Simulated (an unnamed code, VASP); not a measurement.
**TiSi2 in VASP and in the unnamed code**

```
Ti Si
1.0
     0.12569    4.18192    4.32327
     2.45042    0.09972    4.29730
     2.44827    4.15380    0.09757
Ti Si
2 4
Direct
  0.75000 0.75000 0.75000
  0.50000 0.50000 0.50000
  0.08300 0.41700 0.08300
  0.41700 0.08300 0.41700
  0.16700 0.83300 0.16700
  0.83300 0.16700 0.83300
```

Change from the starting cell: equal xy, yz and zx shear strains of +3 %.

Alike in both runs: task electric field gradients; functional PBE; k mesh 8 × 8 × 8; occupations fermi-dirac, width 0.08 eV; no spin polarisation.

|  | VASP | unnamed code |
| --- | --- | --- |
| version | VASP 6.6.1 | unnamed code |
| potentials or method | VASP PAW PBE potentials, release 64 (Ti_sv, Si), cutoff 520 eV | all-electron PAW with datasets made for the crystal, scalar-relativistic |

```csv
,VASP,unnamed code,unnamed code less VASP
pressure (GPa),2.7,2.7,+0.04
"traceless stress, the component that is largest in VASP (GPa)",-4.65,-4.65,-0.003
rms of the force components (eV/Å),0.155,0.155,-0.0002
size of Vzz on the site where it differs most (V/Å²),17.2,18.2,+1.04
```

Atom by atom the forces differ by 0.001 eV/Å (rms over components). The unnamed code ran all-electron here, and VASP with PAW potentials.

Cost of the runs:

- unnamed code: 41 s of wall time on 2 threads of an Intel Xeon Platinum 8488C (Sapphire Rapids), started by `dft run input.yaml --threads 2 --pin off --max-ram 6144MiB --backend cpu --events-out ev --progress --plain --runs-dir out`.

Each run was timed once on a shared host, so it is rough. A run may also have computed things that aren't shown. The unnamed code was a development build.
